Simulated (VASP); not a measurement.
A run of VASP 6.6.1:

INCAR

```
SYSTEM = BaTiO3
PREC = Accurate
ENCUT = 520
EDIFF = 1E-7
ISMEAR = -1
SIGMA = 0.03
LREAL = .FALSE.
LASPH = .TRUE.
NELM = 100
ALGO = Normal
ISIF = 2
LWAVE = .FALSE.
LCHARG = .FALSE.
GGA = PE
NBANDS = 28
```

The input KPOINTS:

```
Automatic mesh
0
G
  7 7 7
  0 0 0
```

File POSCAR:

```
BaTiO3
1.0
    3.9998000000      0.0199990000      0.0199990000
    0.0199990000      3.9998000000      0.0199990000
    0.0200900000      0.0200900000      4.0180000000
Ba Ti O
1 1 3
Direct
    0.0000000000      0.0000000000      0.0000000000
    0.5000000000      0.5000000000      0.5000000000
    0.5000000000      0.5000000000      0.0000000000
    0.5000000000      0.0000000000      0.5000000000
    0.0000000000      0.5000000000      0.5000000000
```

Potentials or basis: VASP PAW PBE potentials, release 64 (Ba_sv, Ti_sv, O).

The run is started by

```console
$ cat potpaw_PBE.64/Ba_sv/POTCAR potpaw_PBE.64/Ti_sv/POTCAR potpaw_PBE.64/O/POTCAR > POTCAR
$ mpirun -np 1 vasp_std > vasp.out
```

Hardware: 1 thread of Oxide Virtual Turin-like Processor, on a shared host.

Problem. How long does it take, and how much memory?

Solution. Wall time 4.7 min on 1 thread of Oxide Virtual Turin-like Processor (shared host), peak memory 0.27 GiB. Counts: scf iterations 17, k points 100.
